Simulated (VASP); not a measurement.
Here is a VASP 6.6.1 calculation.

Contents of INCAR:

```
PREC     = Accurate       # precision mode
ENCUT    = 500            # plane-wave cutoff, eV
EDIFF    = 1E-6           # SCF threshold, eV
ISMEAR   = 0              # smearing method
SIGMA    = 0.1            # smearing width, eV
LREAL    = False          # projectors in reciprocal space
LASPH    = True           # aspherical terms in the spheres
NELM     = 120            # most SCF steps
ALGO     = Normal         # electronic algorithm
ISIF     = 2              # what is computed and relaxed
LWAVE    = False          # write WAVECAR
LCHARG   = False          # write CHGCAR
GGA      = PE             # functional
NBANDS   = 22             # bands
GGA_COMPAT= False
```

KPOINTS

```
regular mesh
0
Gamma
  6 6 6
```

The input POSCAR:

```
Hf2H5
1.0
    1.6399386537      0.9468190232      6.1402133908
   -1.6399386537      0.9468190232      6.1402133908
    0.0000000000     -1.8936380463      6.1402133908
Hf H
2 5
Direct
    0.9882169870      0.9882169870      0.9882169870
    0.4976238986      0.4976238986      0.4976238986
    0.7057185882      0.7057185882      0.7057185882
    0.3422337303      0.3422337303      0.3422337303
    0.8698600726      0.8698600726      0.8698600726
    0.1185593914      0.1185593914      0.1185593914
    0.6027863320      0.6027863320      0.6027863320
```

Potentials or basis: VASP PAW PBE potentials, release 64 (Hf_pv, H).

Command:

```console
$ cat potpaw_PBE.64/Hf_pv/POTCAR potpaw_PBE.64/H/POTCAR > POTCAR
$ mpirun -np 1 vasp_std > vasp.out
```

(1) What does it give for the largest force?

(2) What does it give for the pressure?

## Answers

(1) 0.109 eV/Å.

(2) -1.2 GPa.

Caveat: the k points lie up to 0.37 Å⁻¹ apart, too coarse for converged energies and pressures of a metal; an odd number of electrons without spin polarisation forces a metal; a magnetic or distorted state may lie lower.

The PBE single point behind this (7 atoms in its input) needed 2.2 min on one MPI rank of Intel Xeon 8481C. The host was shared with other jobs.
